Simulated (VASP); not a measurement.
# HfN (rock salt type) (Fm-3m) in VASP: single point with PBE

Aim: the single point of HfN (rock salt type) with PBE.

Program: VASP 6.6.1. These are calculated values, not measurements. Logs are shortened: lines on timing, memory, paths and dates and some standing lists are left out, and cuts for length are marked.

### 1 The cell of the first run

It takes space group Fm-3m (No. 225, cubic). The conventional cell has a = 4.530 Å, b = 4.530 Å, c = 4.530 Å, α = 90.00°, β = 90.00°, γ = 90.00°. Hf (site symmetry m-3m) has 6 N at 2.27 Å within 3.0 Å. Within 3.0 Å of N (site symmetry m-3m) lie 6 Hf at 2.27 Å.

### 2 Single point, PBE

Contents of INCAR:

```
ALGO = Normal
EDIFF = 1E-6
ENCUT = 600
GGA = PE
GGA_COMPAT = False
ISIF = 2
ISMEAR = -1
LASPH = True
LCHARG = False
LREAL = False
LWAVE = False
NBANDS = 14
NELM = 120
PREC = Accurate
SIGMA = 0.1
```

Contents of KPOINTS:

```
k-points
0
Gamma
  8 8 8
```

Contents of POSCAR:

```
HfN
1.0
    0.0000000000      2.2650000000      2.2650000000
    2.2650000000      0.0000000000      2.2650000000
    2.2650000000      2.2650000000      0.0000000000
Hf N
1 1
Direct
    0.0000000000      0.0000000000      0.0000000000
    0.5000000000      0.5000000000      0.5000000000
```

Potentials or basis: VASP PAW PBE potentials, release 64 (Hf_pv, N).

On the command line:

```bash
cat potpaw_PBE.64/Hf_pv/POTCAR potpaw_PBE.64/N/POTCAR > POTCAR
mpirun -np 1 vasp_std > vasp.out
```

OUTCAR:

```text
EDIFF = 1E-6
   ENCUT = 600
   GGA = PE
   ISIF = 2
   ISMEAR = -1
   LASPH = True
   LREAL = False
   NELM = 120
   PREC = Accurate

 ion  position               nearest neighbor table
   1  0.000  0.000  0.000-   2 2.27   2 2.27   2 2.27   2 2.27   2 2.27   2 2.27
   2  0.500  0.500  0.500-   1 2.27   1 2.27   1 2.27   1 2.27   1 2.27   1 2.27

  LATTYP: Found a face centered cubic cell.
 ALAT       =     4.5300000000

  Lattice vectors:

 A1 = (   0.0000000000,   2.2650000000,   2.2650000000)
 A2 = (   2.2650000000,   0.0000000000,   2.2650000000)
 A3 = (   2.2650000000,   2.2650000000,   0.0000000000)

Analysis of symmetry for initial positions (statically):
=====================================================================
 Subroutine PRICEL returns:
 Original cell was already a primitive cell.

 Routine SETGRP: Setting up the symmetry group for a
 face centered cubic supercell.

 Subroutine GETGRP returns: Found 48 space group operations
 (whereof 48 operations were pure point group operations)
 out of a pool of 48 trial point group operations.

The static configuration has the point symmetry O_h .

Analysis of symmetry for dynamics (positions and initial velocities):
=====================================================================
 Subroutine PRICEL returns:
 Original cell was already a primitive cell.

 Routine SETGRP: Setting up the symmetry group for a
 face centered cubic supercell.

 Subroutine GETGRP returns: Found 48 space group operations
 (whereof 48 operations were pure point group operations)
 out of a pool of 48 trial point group operations.

The dynamic configuration has the point symmetry O_h .

 Subroutine INISYM returns: Found 48 space group operations
 (whereof 48 operations are pure point group operations),
 and found     1 'primitive' translations

----------------------------------------------------------------------------------------

                                     Primitive cell

  volume of cell :      23.2399

  direct lattice vectors                    reciprocal lattice vectors
     0.000000000  2.265000000  2.265000000    -0.220750552  0.220750552  0.220750552
     2.265000000  0.000000000  2.265000000     0.220750552 -0.220750552  0.220750552
     2.265000000  2.265000000  0.000000000     0.220750552  0.220750552 -0.220750552

  length of vectors
     3.203193719  3.203193719  3.203193719     0.382351172  0.382351172  0.382351172

  position of ions in fractional coordinates (direct lattice)
     0.000000000  0.000000000  0.000000000
[... 89 lines left out ...]
   NELECT =      15.0000    total number of electrons
   NUPDOWN=      -1.0000    fix difference up-down
   EMIN   =  10.00;   EMAX   =-10.00  energy-range for DOS
   EFERMI =   0.00;   METHOD = LEGACY
   ISMEAR =    -1;   SIGMA  =   0.10  broadening in eV -4-tet -1-fermi 0-gaus
   EFERMI_NEDOS =   21; number of points for ismear=-14 and -15
   IALGO  =     38    algorithm
   IMIX   =      4    mixing-type and parameters
     AMIX     =   0.40;   BMIX     =  1.00
     AMIX_MAG =   1.60;   BMIX_MAG =  1.00
  volume/ion in A,a.u.               =      11.62        78.42
  Fermi-wavevector in a.u.,A,eV,Ry     =   1.414796  2.673576 27.234057  2.001647
  Thomas-Fermi vector in A             =   2.536301
   LORBIT       =      0    0 simple, 1 ext, 2 COOP (PROOUT), +10 PAW based schemes
   GGA     = PE    functional components
   LHFCALC =     F    Hartree Fock is set to
   AEXX    =    0.0000 exact exchange contribution
   IVDW    =     0    specifies the selected vdW correction
   LEPSILON=     F    determine dielectric tensor
   LRPA    =     F    only Hartree local field effects (RPA)
 non-spin polarized calculation
  energy-cutoff  :      600.00
  volume of cell :       23.24
 maximum number of plane-waves:       785
 NGX is ok and might be reduce to    28

 number of electron      15.0000001 magnetization

 Free energy of the ion-electron system (eV)
  ---------------------------------------------------
  ext. energy  EPLUGINS =         0.00000000
  ---------------------------------------------------
  free energy    TOTEN  =       -21.75769432 eV

  energy without entropy =      -21.73037181  energy(sigma->0) =      -21.74403306

 E-fermi :   8.3084     XC(G=0): -12.6910

 val. band max:        8.2690040002   @ k =   0.1250   0.0000   0.0000
 cond. band min:       8.3185409186   @ k =   0.3750   0.1250   0.0000
 fundamental gap:      0.0495369184
 Fermi energy:         8.3084491215

 k-point     1 :       0.0000    0.0000    0.0000
  band No.  band energies     occupation
      1     -22.8743      2.00000
      2     -22.8743      2.00000
      3     -22.8743      2.00000
      4      -9.1459      2.00000
      5       5.3005      2.00000
      6       5.3005      2.00000
      7       5.3005      2.00000
      8       7.9707      1.93398
      9       7.9707      1.93398
     10       7.9707      1.93398
     11      10.0363      0.00000
     12      10.2616      0.00000
     13      10.2616      0.00000
     14      17.8568      0.00000
[... 377 lines left out ...]
      1     -23.6538      2.00000
      2     -23.1902      2.00000
      3     -23.0374      2.00000
      4      -6.9861      2.00000
      5       0.6189      2.00000
      6       2.5754      2.00000
      7       2.6503      2.00000
      8       9.9379      0.00000
      9      10.3574      0.00000
     10      12.6285      0.00000
     11      14.5824      0.00000
     12      15.9976      0.00000
     13      17.6125      0.00000
     14      18.8986      0.00000

 [... further k-points ...]

------------------------ aborting loop because EDIFF is reached ----------------------------------------

  FORCE on cell =-STRESS in cart. coord.  units (eV):
  Direction    XX          YY          ZZ          XY          YZ          ZX
  --------------------------------------------------------------------------------------
  -------------------------------------------------------------------------------------
  Total        0.1426040      0.1426040      0.1426040      0.0000000     -0.0000000      0.0000000
  in kB        9.8312278      9.8312278      9.8312278      0.0000000     -0.0000000      0.0000000
  external PRESSURE =       9.8312278 kB  Pullay stress =       0.0000000 kB

 VOLUME and BASIS-vectors are now :
 -----------------------------------------------------------------------------
  energy-cutoff  :      600.00
  volume of cell :       23.24
      direct lattice vectors                 reciprocal lattice vectors
     0.000000000  2.265000000  2.265000000    -0.220750552  0.220750552  0.220750552
     2.265000000  0.000000000  2.265000000     0.220750552 -0.220750552  0.220750552
     2.265000000  2.265000000  0.000000000     0.220750552  0.220750552 -0.220750552

 POSITION                                       TOTAL-FORCE (eV/Angst)
 -----------------------------------------------------------------------------------
      0.00000      0.00000      0.00000         0.000000      0.000000      0.000000
      2.26500      2.26500      2.26500        -0.000000     -0.000000     -0.000000
 -----------------------------------------------------------------------------------
    total drift:                                0.000000      0.000000      0.000000

  FREE ENERGIE OF THE ION-ELECTRON SYSTEM (eV)
  ---------------------------------------------------
  free  energy   TOTEN  =       -21.7576943166 eV

  energy  without entropy=      -21.7303718122  energy(sigma->0) =      -21.74403306
```

It took 26 s on 1 thread of Intel Xeon 8481C, shared host; peak memory 0.16 GiB.

Results:

| Property | Result |
| --- | --- |
| Free energy | -21.7577 eV |
| Pressure | 1.0 GPa |
| Band gap on the k mesh | zero (an odd number of electrons rules out a gap without spin polarisation) |

Caveat: spin-orbit coupling is left out, which moves the levels of the heavy elements; an odd number of electrons without spin polarisation forces a metal; a magnetic or distorted state may lie lower.

The gap in the log of VASP goes by the Fermi energy; the results here count the filled bands.